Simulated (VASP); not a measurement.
Sn4O9 (a cell with a defect): single point with PBE

Sn4O9 (a cell with a defect):

```
Sn O
1.0
     0.00000    4.82719   -3.23815
     0.00000   -4.82719   -3.23815
    -4.82719    0.00000    3.23815
Sn O
4 9
Direct
  0.26206 0.74988 0.51147
  0.74905 0.24989 0.49847
  0.00370 0.00335 0.99330
  0.49039 0.49640 0.99964
  0.56722 0.74987 0.81663
  0.05535 0.24989 0.80479
  0.90603 0.80760 0.30478
  0.44431 0.24988 0.19373
  0.49847 0.19333 0.69610
  0.01292 0.68894 0.69534
  0.50691 0.81085 0.32331
  0.00325 0.30643 0.30447
  0.99770 0.69215 0.09775
```

- Program: VASP 6.6.1
- Task: single point
- Functional: PBE
- Potentials or basis: VASP PAW PBE potentials, release 64 (Sn_d, O_h)
- Cutoff: 1000 eV
- k mesh: 3 × 3 × 3
- Occupations: gaussian, width 0.02 eV
- Spin: no spin polarisation

* Pressure: 8.7 GPa
* Largest force: 0.419 eV/Å
* Band gap on the k mesh: 0.63 eV

Forces in eV/Å, atoms in the order of the input:
```
Sn  -0.001  0.001  0.000
Sn   0.045 -0.045  0.000
Sn   0.064 -0.065 -0.070
Sn   0.065 -0.065  0.070
O   -0.009  0.009  0.000
O    0.056 -0.055  0.000
O    0.042  0.127  0.397
O    0.008 -0.007  0.000
O   -0.045 -0.057 -0.022
O   -0.060  0.094  0.012
O   -0.094  0.061 -0.012
O    0.057  0.045  0.022
O   -0.127 -0.042 -0.397
```

Stress tensor (GPa, compression positive):
```
 7.67 -2.99 -2.79
-2.99  7.67 -2.79
-2.79 -2.79 10.83
```

Levels at points of the mesh, in eV from the valence-band top:
| k point | band 52 | band 53 | band 54 | band 55 | band 56 | band 57 | band 58 | band 59 |
| --- | --- | --- | --- | --- | --- | --- | --- | --- |
| (0.00, 0.00, 0.00) | -1.02 | -0.89 | -0.69 | -0.49 | 0.63 | 4.09 | 4.14 | 4.31 |

Run time: 11 min on 1 thread of Intel(R) Xeon(R) Platinum 8375C CPU @ 2.90GHz (Ice Lake), with other jobs on the host, peak memory 0.64 GiB.

Caveat: the k points lie up to 0.45 Å⁻¹ apart; spin-orbit coupling is left out, which moves the levels of the heavy elements.
